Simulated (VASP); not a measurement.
# Cr (Im-3m) in VASP: further runs

Cr is run at these levels: PBEsol; tasks: single point, relaxation of cell and atoms.

Program: VASP 6.6.1. These are calculated values, not measurements. Logs are shortened: lines on timing, memory, paths and dates and some standing lists are left out, and cuts for length are marked.

**1. The cell of the first run**

Symmetry: Im-3m, No. 229, cubic system. Conventional cell: a = 2.815 Å, b = 2.815 Å, c = 2.815 Å, α = 90.00°, β = 90.00°, γ = 90.00°. Within 3.2 Å of Cr (site symmetry m-3m) lie 14 Cr at 2.44 to 2.82 Å.

**2. Single point, PBEsol**

The input, INCAR:

```
PREC = Accurate
ENCUT = 520
EDIFF = 1E-6
ISMEAR = 0
SIGMA = 0.1
LREAL = F
LASPH = T
NELM = 80
ALGO = Normal
ISIF = 2
LWAVE = F
LCHARG = F
GGA = PS
NBANDS = 12
```

The input, KPOINTS:

```
regular mesh
0
Gamma
  10 10 10
```

The input, POSCAR:

```
Cr
1.0
   -1.4077349150      1.4077349150      1.4077349150
    1.4077349150     -1.4077349150      1.4077349150
    1.4077349150      1.4077349150     -1.4077349150
Cr
1
Direct
    0.0000000000      0.0000000000      0.0000000000
```

Potentials or basis: VASP PAW PBE potentials, release 64 (Cr_pv).

Command:

```
$ cat potpaw_PBE.64/Cr_pv/POTCAR > POTCAR
$ mpirun -np 1 vasp_std > vasp.out
```

OUTCAR:

```text
PREC = Accurate
   ENCUT = 520
   EDIFF = 1E-6
   ISMEAR = 0
   LREAL = F
   LASPH = T
   NELM = 80
   ISIF = 2
   GGA = PS

 ion  position               nearest neighbor table
   1  0.000  0.000  0.000-

  LATTYP: Found a body centered cubic cell.
 ALAT       =     2.8154698300

  Lattice vectors:

 A1 = (  -1.4077349150,   1.4077349150,   1.4077349150)
 A2 = (   1.4077349150,  -1.4077349150,   1.4077349150)
 A3 = (   1.4077349150,   1.4077349150,  -1.4077349150)

Analysis of symmetry for initial positions (statically):
=====================================================================
 Subroutine PRICEL returns:
 Original cell was already a primitive cell.

 Routine SETGRP: Setting up the symmetry group for a
 body centered cubic supercell.

 Subroutine GETGRP returns: Found 48 space group operations
[... 9 lines left out ...]

 Routine SETGRP: Setting up the symmetry group for a
 body centered cubic supercell.

 Subroutine GETGRP returns: Found 48 space group operations
[... 11 lines left out ...]
                                     Primitive cell

  volume of cell :      11.1589

  direct lattice vectors                    reciprocal lattice vectors
    -1.407734915  1.407734915  1.407734915     0.000000000  0.355180506  0.355180506
     1.407734915 -1.407734915  1.407734915     0.355180506  0.000000000  0.355180506
     1.407734915  1.407734915 -1.407734915     0.355180506  0.355180506  0.000000000

  length of vectors
     2.438268396  2.438268396  2.438268396     0.502301089  0.502301089  0.502301089

  position of ions in fractional coordinates (direct lattice)
     0.000000000  0.000000000  0.000000000

  ion indices of the primitive-cell ions
   primitive index   ion index
                 1           1

----------------------------------------------------------------------------------------

 KPOINTS: regular mesh

Automatic generation of k-mesh.
 Grid dimensions read from file:
 generate k-points for:   10   10   10

 Generating k-lattice:

  Cartesian coordinates                     Fractional coordinates (reciprocal lattice)
     0.000000000  0.035518051  0.035518051     0.100000000  0.000000000  0.000000000
     0.035518051  0.000000000  0.035518051     0.000000000  0.100000000  0.000000000
     0.035518051  0.035518051  0.000000000     0.000000000  0.000000000  0.100000000
[... 52 lines left out ...]
   LNONCOLLINEAR =      F non collinear calculations
   LSORBIT =      F    spin-orbit coupling
   LASPH  =      T    aspherical Exc in radial PAW
   ENCUT  =  520.0 eV  38.22 Ry    6.18 a.u.   4.53  4.53  4.53*2*pi/ulx,y,z
   NELM   =     80;   NELMIN=  2; NELMDL= -5     # of ELM steps
   EDIFF  = 0.1E-05   stopping-criterion for ELM
   LREAL  =      F    real-space projection
[... 7 lines left out ...]
   TEBEG  =    0.0;   TEEND  =   0.0 temperature during run
   PSTRESS=    0.0 pullay stress
   NELECT =      12.0000    total number of electrons
   NUPDOWN=      -1.0000    fix difference up-down
   EMIN   =  10.00;   EMAX   =-10.00  energy-range for DOS
   EFERMI =   0.00;   METHOD = LEGACY
   ISMEAR =     0;   SIGMA  =   0.10  broadening in eV -4-tet -1-fermi 0-gaus
   EFERMI_NEDOS =   21; number of points for ismear=-14 and -15
   IALGO  =     38    algorithm
   IMIX   =      4    mixing-type and parameters
     AMIX     =   0.40;   BMIX     =  1.00
     AMIX_MAG =   1.60;   BMIX_MAG =  1.00
  volume/ion in A,a.u.               =      11.16        75.30
  Fermi-wavevector in a.u.,A,eV,Ry     =   1.677237  3.169518 38.274863  2.813123
  Thomas-Fermi vector in A             =   2.761538
   LORBIT       =      0    0 simple, 1 ext, 2 COOP (PROOUT), +10 PAW based schemes
   GGA     = PS    functional components
   LHFCALC =     F    Hartree Fock is set to
   AEXX    =    0.0000 exact exchange contribution
   IVDW    =     0    specifies the selected vdW correction
   LEPSILON=     F    determine dielectric tensor
   LRPA    =     F    only Hartree local field effects (RPA)
 non-spin polarized calculation
 Gauss-broadening in eV      SIGMA  =   0.10
  energy-cutoff  :      520.00
  volume of cell :       11.16
 maximum number of plane-waves:       321
   NGX =  9   NGY =  9   NGZ =  9

 number of electron      12.0000012 magnetization

 Free energy of the ion-electron system (eV)
  ---------------------------------------------------
  ext. energy  EPLUGINS =         0.00000000
  ---------------------------------------------------
  free energy    TOTEN  =       -10.23502392 eV

  energy without entropy =      -10.23051735  energy(sigma->0) =      -10.23277063

 E-fermi :  11.3638     XC(G=0): -14.0403

 val. band max:       11.3102563667   @ k =   0.1000   0.1000   0.0000
 cond. band min:      11.4100450048   @ k =   0.4000   0.0000   0.0000
 fundamental gap:      0.0997886380
 Fermi energy:        11.3637954948

 k-point     1 :       0.0000    0.0000    0.0000
  band No.  band energies     occupation
      1     -31.2298      2.00000
      2     -31.2298      2.00000
      3     -31.2298      2.00000
      4       3.3165      2.00000
      5      10.3523      2.00000
      6      10.3523      2.00000
      7      10.3523      2.00000
      8      12.4728      0.00000
      9      12.4728      0.00000
     10      18.4012      0.00000
     11      33.8821      0.00000
     12      33.8821      0.00000
[... 331 lines left out ...]
 k-point    24 :      -0.3000    0.3000    0.1000
  band No.  band energies     occupation
      1     -31.9028      2.00000
      2     -31.4778      2.00000
      3     -31.3098      2.00000
      4       6.6000      2.00000
      5       9.5636      2.00000
      6       9.8681      2.00000
      7      11.7400      0.00000
      8      12.6428      0.00000
      9      13.1716      0.00000
     10      18.4008      0.00000
     11      26.9828      0.00000
     12      30.6517      0.00000

 [... further k-points ...]

------------------------ aborting loop because EDIFF is reached ----------------------------------------

  FORCE on cell =-STRESS in cart. coord.  units (eV):
  Direction    XX          YY          ZZ          XY          YZ          ZX
  --------------------------------------------------------------------------------------
  -------------------------------------------------------------------------------------
  Total       -0.0295975     -0.0295975     -0.0295975      0.0000000      0.0000000     -0.0000000
  in kB       -4.2495535     -4.2495535     -4.2495535      0.0000000      0.0000000     -0.0000000
  external PRESSURE =      -4.2495535 kB  Pullay stress =       0.0000000 kB

 VOLUME and BASIS-vectors are now :
 -----------------------------------------------------------------------------
  energy-cutoff  :      520.00
  volume of cell :       11.16
      direct lattice vectors                 reciprocal lattice vectors
    -1.407734915  1.407734915  1.407734915     0.000000000  0.355180506  0.355180506
     1.407734915 -1.407734915  1.407734915     0.355180506  0.000000000  0.355180506
     1.407734915  1.407734915 -1.407734915     0.355180506  0.355180506  0.000000000

 POSITION                                       TOTAL-FORCE (eV/Angst)
 -----------------------------------------------------------------------------------
      0.00000      0.00000      0.00000         0.000000     -0.000000      0.000000
 -----------------------------------------------------------------------------------
    total drift:                                0.000000      0.000000      0.000000

  FREE ENERGIE OF THE ION-ELECTRON SYSTEM (eV)
  ---------------------------------------------------
  free  energy   TOTEN  =       -10.2350239153 eV

  energy  without entropy=      -10.2305173541  energy(sigma->0) =      -10.23277063
```

OSZICAR:

```text
N       E                     dE             d eps       ncg     rms          rms(c)
DAV:   1     0.784099383002E+02    0.78410E+02   -0.71115E+03  1136   0.122E+03
DAV:   2    -0.108977314262E+02   -0.89308E+02   -0.86195E+02  1148   0.299E+02
DAV:   3    -0.120741597111E+02   -0.11764E+01   -0.11702E+01  1248   0.410E+01
DAV:   4    -0.120801713092E+02   -0.60116E-02   -0.60113E-02  1216   0.290E+00
DAV:   5    -0.120802404586E+02   -0.69149E-04   -0.69150E-04  1192   0.286E-01    0.144E+01
DAV:   6    -0.102714066338E+02    0.18088E+01   -0.46242E+00  1176   0.365E+01    0.201E+00
DAV:   7    -0.102482409641E+02    0.23166E-01   -0.48644E-02  1148   0.270E+00    0.108E+00
DAV:   8    -0.102350128982E+02    0.13228E-01   -0.32738E-03  1184   0.909E-01    0.124E-01
DAV:   9    -0.102350369646E+02   -0.24066E-04   -0.35234E-04  1148   0.303E-01    0.339E-02
DAV:  10    -0.102350276285E+02    0.93361E-05   -0.22375E-05  1252   0.854E-02    0.990E-03
DAV:  11    -0.102350238604E+02    0.37680E-05   -0.82300E-07   832   0.132E-02    0.961E-04
DAV:  12    -0.102350239153E+02   -0.54924E-07   -0.57848E-08   568   0.309E-03
   1 F= -.10235024E+02 E0= -.10232771E+02  d E =-.450656E-02
```

stdout:

```text
POSCAR found type information on POSCAR Cr
 POSCAR found :  1 types and       1 ions
 scaLAPACK will be used
 -----------------------------------------------------------------------------
|                                                                             |
|                                                                             |
|     You enforced a specific xc type in the INCAR file but a different       |
|     I HOPE YOU KNOW WHAT YOU ARE DOING!                                     |
|                                                                             |
 -----------------------------------------------------------------------------

 LDA part: xc-table for (Slater+PW92), standard interpolation
 POSCAR, INCAR and KPOINTS ok, starting setup
 FFT: planning ... GRIDC
 FFT: planning ... GRID_SOFT
 FFT: planning ... GRID
 WAVECAR not read
 entering main loop
```

Wall time 2.9 s (1 thread of Intel Xeon 6975P-C (Granite Rapids), shared host); peak memory 0.12 GiB.

What came out:

```
Free energy            : -10.2350 eV
Pressure               : -0.4 GPa
Band gap on the k mesh : zero (band 6 reaches 13.89 eV, above the bottom of band 7 at 10.35 eV)
```

Levels at points of the mesh, in eV from the Fermi level:
| k point | band 2 | band 3 | band 4 | band 5 | band 6 | band 7 | band 8 | band 9 | band 10 | band 11 |
| --- | --- | --- | --- | --- | --- | --- | --- | --- | --- | --- |
| (0.00, 0.00, 0.00) | -42.59 | -42.59 | -8.05 | -1.01 | -1.01 | -1.01 | 1.11 | 1.11 | 7.04 | 22.52 |
| (0.50, 0.00, 0.00) | -42.92 | -42.60 | -4.68 | -2.64 | 1.13 | 1.16 | 1.47 | 2.95 | 7.04 | 10.29 |
| (0.50, 0.50, 0.50) | -43.30 | -43.30 | -4.61 | -4.61 | 2.53 | 2.53 | 2.53 | 7.04 | 10.84 | 10.84 |

Caveat: the PAW data sets were made with another functional, which shifts forces and pressure a little; the run has no spin polarisation. Spin polarisation is off, so any magnetic state and its effect on volume and gap are missing.

**3. Single point, PBEsol, collinear spin, ferromagnetic start**

This run uses another cell than the first one, of 12.42 Å³/atom, 1.113 times its volume.

The input, INCAR:

```
SYSTEM = Cr
  PREC = Accurate
  ENCUT = 520
  EDIFF = 1E-7
  ISMEAR = 0
  SIGMA = 0.1
  LREAL = .False.
  LASPH = .True.
  NELM = 150
  ALGO = Normal
  ISIF = 2
  LWAVE = .False.
  LCHARG = .True.
  ISPIN = 2
  MAGMOM = 3
  LORBIT = 11
  LMAXMIX = 4
  GGA = PS
  LELF = .True.
  LVHAR = .True.
  NBANDS = 16
```

The input, KPOINTS:

```
Automatic mesh
0
Gamma
  8 8 8
  0 0 0
```

The input, POSCAR:

```
Cr
1.0
   -1.4588660065      1.4588660065      1.4588660065
    1.4588660065     -1.4588660065      1.4588660065
    1.4588660065      1.4588660065     -1.4588660065
Cr
1
Direct
    0.0000000000      0.0000000000      0.0000000000
```

Potentials or basis: VASP PAW PBE potentials, release 64 (Cr_pv).

Command:

```
$ cat potpaw_PBE.64/Cr_pv/POTCAR > POTCAR
$ mpirun -np 1 vasp_std > vasp.out
```

It took 7.1 s on 1 thread of Intel Xeon 6975P-C (Granite Rapids), shared host; peak memory 0.13 GiB.

The run converged. Its results:

* Free energy: -10.1335 eV
* Pressure: -24.3 GPa
* Band gap on the k mesh: zero (filled and empty bands overlap)
* Net moment: 0.00 μB per cell
* Valence electrons inside the program's atomic spheres: Cr 10.90

Levels at points of the mesh, in eV from the Fermi level:
Spin up:
| k point | band 4 | band 5 | band 6 | band 7 | band 8 | band 9 |
| --- | --- | --- | --- | --- | --- | --- |
| (0.00, 0.00, 0.00) | -7.44 | -0.68 | -0.68 | -0.68 | 1.16 | 1.16 |
| (0.50, 0.00, 0.00) | -3.95 | -2.07 | 1.11 | 1.16 | 1.45 | 2.72 |
| (0.50, 0.50, 0.50) | -3.76 | -3.76 | 2.37 | 2.37 | 2.37 | 7.17 |
Spin down:
```csv
k point,band 3,band 4,band 5,band 6,band 7,band 8,band 9,band 10
"(0.00, 0.00, 0.00)",-42.54,-7.44,-0.68,-0.68,-0.68,1.16,1.16,7.17
"(0.50, 0.00, 0.00)",-42.54,-3.95,-2.07,1.11,1.16,1.45,2.72,7.17
"(0.50, 0.50, 0.50)",-43.05,-3.76,-3.76,2.37,2.37,2.37,7.17,10.10
```

Caveat: the k points lie up to 0.38 Å⁻¹ apart; the starting moments collapsed, and a magnetic state may lie lower; the PAW data sets were made with another functional, which shifts forces and pressure a little.

**4. Relaxation of cell and atoms, PBEsol**

This run uses another cell than the first one, of 12.42 Å³/atom, 1.113 times its volume.

The input, INCAR:

```
PREC = Accurate
ENCUT = 600
EDIFF = 1E-6
ISMEAR = 0
SIGMA = 0.1
LREAL = False
LASPH = True
NELM = 60
ALGO = Normal
ISIF = 3
LWAVE = False
LCHARG = False
GGA = PS
IBRION = 2
NSW = 80
EDIFFG = -0.05
```

The input, KPOINTS:

```
regular mesh
0
Gamma
  10 10 10
```

POSCAR is that of step 3.

Command:

```
$ cat potpaw_PBE.64/Cr_pv/POTCAR > POTCAR
$ mpirun -np 1 vasp_std > vasp.out
```

It took 8.2 s on 1 thread of Intel Xeon 6975P-C (Granite Rapids), shared host; peak memory 0.13 GiB.

Results (log left out):

```
Free energy                            : -10.2362 eV
Relaxed volume                         : 11.15 Å³/atom
Relaxed cell                           : a = 2.438 Å, b = 2.438 Å, c = 2.438 Å, α = 109.47°, β = 109.47°, γ = 109.47°
Space group after relaxing (to 0.05 Å) : Im-3m (No. 229)
Energy gained by relaxing              : 107.0 meV/atom
Ionic steps                            : 4
Pressure after relaxing                : -0.4 GPa
Band gap on the k mesh                 : zero (band 6 reaches 13.90 eV, above the bottom of band 7 at 10.36 eV)
```

The path:
```tsv
step	energy change (eV)	largest force (eV/Å)	pressure (GPa)	volume (Å³)
1	0.0000	0.0000	-24.26	12.42
2	0.2410	0.0000	71.72	9.34
3	-0.1067	0.0000	-1.64	11.21
4	-0.1070	0.0000	-0.41	11.15
```

Final structure:
```yaml
crystal:
  lattice:
    - [-1.40749, 1.40749, 1.40749]
    - [1.40749, -1.40749, 1.40749]
    - [1.40749, 1.40749, -1.40749]
  atoms:
    - { symbol: Cr, position: [0.00000, 0.00000, 0.00000] }
```

Levels at points of the mesh, in eV from the Fermi level:
```
           k point  band 3  band 4  band 5  band 6  band 7  band 8  band 9  band 10
(0.00, 0.00, 0.00)  -42.59   -8.05   -1.01   -1.01   -1.01    1.11    1.11     7.04
(0.50, 0.00, 0.00)  -42.60   -4.68   -2.64    1.13    1.16    1.47    2.95     7.04
(0.50, 0.50, 0.50)  -43.30   -4.62   -4.62    2.53    2.53    2.53    7.04    10.85
```

Caveat: the PAW data sets were made with another functional, which shifts forces and pressure a little; the run has no spin polarisation. Spin polarisation is off, so any magnetic state and its effect on volume and gap are missing.

**5. Single point, PBEsol**

The input, INCAR:

```
PREC = Accurate
ENCUT = 520
EDIFF = 1E-6
ISMEAR = 0
SIGMA = 0.1
LREAL = F
LASPH = T
NELM = 100
ALGO = Normal
ISIF = 2
LWAVE = F
LCHARG = F
GGA = PS
NBANDS = 12
```

The input, KPOINTS:

```
regular mesh
0
Gamma
  20 20 20
```

The input, POSCAR:

```
Cr
1.0
   -1.4072247061      1.4072247061      1.4072247061
    1.4072247061     -1.4072247061      1.4072247061
    1.4072247061      1.4072247061     -1.4072247061
Cr
1
Direct
    0.0000000000      0.0000000000      0.0000000000
```

Command:

```
$ cat potpaw_PBE.64/Cr_pv/POTCAR > POTCAR
$ mpirun -np 1 vasp_std > vasp.out
```

Run time: 10 s. Hardware: 1 thread of Intel Xeon 6975P-C (Granite Rapids), shared host; peak memory 0.14 GiB.

It converged, with:

```yaml
Free_energy: -10.2455 eV
Pressure: -0.7 GPa
Band_gap_on_the_k_mesh: zero (band 6 reaches 13.93 eV, above the bottom of band 7 at 10.38 eV)
```

Levels at points of the mesh, in eV from the Fermi level:
| k point | band 4 | band 5 | band 6 | band 7 | band 8 | band 9 |
| --- | --- | --- | --- | --- | --- | --- |
| (0.00, 0.00, 0.00) | -8.03 | -0.97 | -0.97 | -0.97 | 1.15 | 1.15 |
| (0.50, 0.00, 0.00) | -4.65 | -2.61 | 1.17 | 1.18 | 1.51 | 2.99 |
| (0.50, 0.50, 0.50) | -4.59 | -4.59 | 2.58 | 2.58 | 2.58 | 7.09 |

Caveat: the PAW data sets were made with another functional, which shifts forces and pressure a little; the run has no spin polarisation. Spin polarisation is off, so any magnetic state and its effect on volume and gap are missing.

**6. Summary**

```tsv
task	cell	k mesh	cutoff (eV)	gap on the mesh (eV)	pressure (GPa)
single point	a = 2.438 Å, angles 109.5°, 1 atom	10 × 10 × 10	520	none	-0.4
relaxation of cell and atoms	relaxed from a = 2.527 Å, angles 109.5°, 1 atom	10 × 10 × 10	600	none	-0.4
single point	a = 2.437 Å, angles 109.5°, 1 atom	20 × 20 × 20	520	none	-0.7
```

Alike in all rows: level PBEsol; potentials or basis VASP PAW PBE potentials, release 64 (Cr_pv); no spin polarisation; smearing gaussian 0.1 eV.

Caveats: the PAW data sets were made with another functional, which shifts forces and pressure a little; the run has no spin polarisation.

Total energies depend on the potentials used, so only differences within one code and one set of settings carry meaning.
